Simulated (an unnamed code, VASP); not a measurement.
# Two plane-wave programs on HfS2

```
Hf S
1.0
     3.77551    0.00000    0.00000
    -1.88775    3.26969    0.00000
     0.00000    0.00000    5.76079
Hf S
1 2
Direct
  0.00000 0.00000 0.00000
  0.33333 0.66667 0.23798
  0.66667 0.33333 0.76202
```

Change from the starting cell: epitaxial_xy strain +4.0%.

Alike in both runs: task single point; functional r2SCAN; k mesh 12 × 12 × 4; occupations fermi-dirac, width 0.02 eV; non-collinear spin, spin-orbit coupling.

```csv
,VASP,unnamed code
version,VASP 6.6.1,unnamed code
potentials or method,"VASP PAW PBE potentials, release 64 (Hf_pv, S)","plane waves, PAW"
plane-wave cutoff (eV),550,500
valence electrons in the cell,22,38
```

```tsv
	VASP	unnamed code	unnamed code less VASP
pressure (GPa)	-3.9	-3.3	+0.58
traceless stress, the component that is largest in VASP (GPa)	4.29	4.16	-0.125
rms of the force components (eV/Å)	0.052	0.021	-0.0317
```

VASP's potentials were made for PBE, not for r2SCAN. Atom by atom the forces differ by 0.032 eV/Å (rms over components). VASP's potentials hold 22 valence electrons a cell and the unnamed code's 38, so a difference there can come from the potentials and not from the codes.

Time and hardware:

|  | VASP | unnamed code |
| --- | --- | --- |
| wall time | not given | 5 s |
| run on | 1 core | 2 threads |
| processor | virtual AMD Turin | AMD EPYC 7R13 (Zen 3) |
| GPUs | none | 1 NVIDIA H100 GPU |
| launch command | `mpirun -np 1 vasp_ncl > vasp.out` | not recorded |

Each time is that of a single run on a host shared with other jobs, which can slow it. A time includes anything else that the run computed. The unnamed code was a development build. These times show the scale of the cost.
